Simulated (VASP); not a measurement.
Wanted: the native input for a VASP 6.6.1 run.

```
Task                   : molecular dynamics
Functional             : PBE
Potentials or basis    : VASP PAW PBE potentials, release 64 (Zn, Cu)
Cutoff                 : 520 eV
k mesh                 : 2 × 2 × 2
Occupations            : fermi-dirac, width 0.15 eV
Spin                   : no spin polarisation
Dipole correction      : no
Further INCAR settings : ALGO = Normal; EDIFF = 1e-05; NBANDS = 90; ISYM = 0; IBRION = 0; POTIM = 4.5; NSW = 40
```

The structure of Zn12Cu (a cell with a defect) lies in POSCAR:

```
Zn12Cu
1.0
    5.3200000000      0.0000000000      0.0000000000
   -3.9900000000      6.9108830000      0.0000000000
    0.0000000000      0.0000000000      4.9369600000
Zn Cu
12 1
Direct
   -0.0529326100      0.0146870000     -0.0069929600
    0.2052051500      0.1226998500      0.5464706400
    0.0323263400      0.3509451900      0.2663235200
    0.3092471500      0.6204265200      0.6122522300
   -0.1119739800      0.6265191400     -0.1137278900
    0.0928259100      0.8081108900      0.3379539200
    0.3798382800     -0.0794225100     -0.1493656300
    0.8080691600      0.2780352100      0.7408194300
    0.3659285600      0.3764924700     -0.1071608300
    0.6406183400      0.4796448400      0.4134434300
    0.4881327200      0.6890754500      0.1211104300
    0.6697965400      0.9771770700      0.4303835900
    0.5083605400      0.1794074700      0.1616742200
```

The input as run:

INCAR

```
PREC     = Accurate       # precision mode
ENCUT    = 520            # plane-wave cutoff, eV
EDIFF    = 1E-5           # SCF threshold, eV
ISMEAR   = -1             # smearing method
SIGMA    = 0.15           # smearing width, eV
LREAL    = False          # projectors in reciprocal space
LASPH    = True           # aspherical terms in the spheres
NELM     = 100            # most SCF steps
ALGO     = Normal         # electronic algorithm
ISIF     = 2              # what is computed and relaxed
LWAVE    = False          # write WAVECAR
LCHARG   = False          # write CHGCAR
GGA      = PE             # functional
NBANDS   = 90             # bands
IBRION   = 0              # ionic algorithm
NSW      = 40             # ionic steps
POTIM    = 4.5            # step
TEBEG    = 1800.0       
TEEND    = 1800.0       
ISYM     = 0            
NELMIN   = 4            
RANDOM_SEED= 468269 0 0   
MDALGO   = 1            
ANDERSEN_PROB= 0.0
```

KPOINTS

```
Automatic mesh
0
Gamma
  2 2 2
```

Potentials or basis: VASP PAW PBE potentials, release 64 (Zn, Cu).

Launch:

```console
$ cat potpaw_PBE.64/Zn/POTCAR potpaw_PBE.64/Cu/POTCAR > POTCAR
$ mpirun -np 1 vasp_std > vasp.out
```

Wall time 27 min on 1 thread of AMD EPYC 9R45 96-Core Processor (Zen 5), with other jobs on the host, peak memory 0.44 GiB.
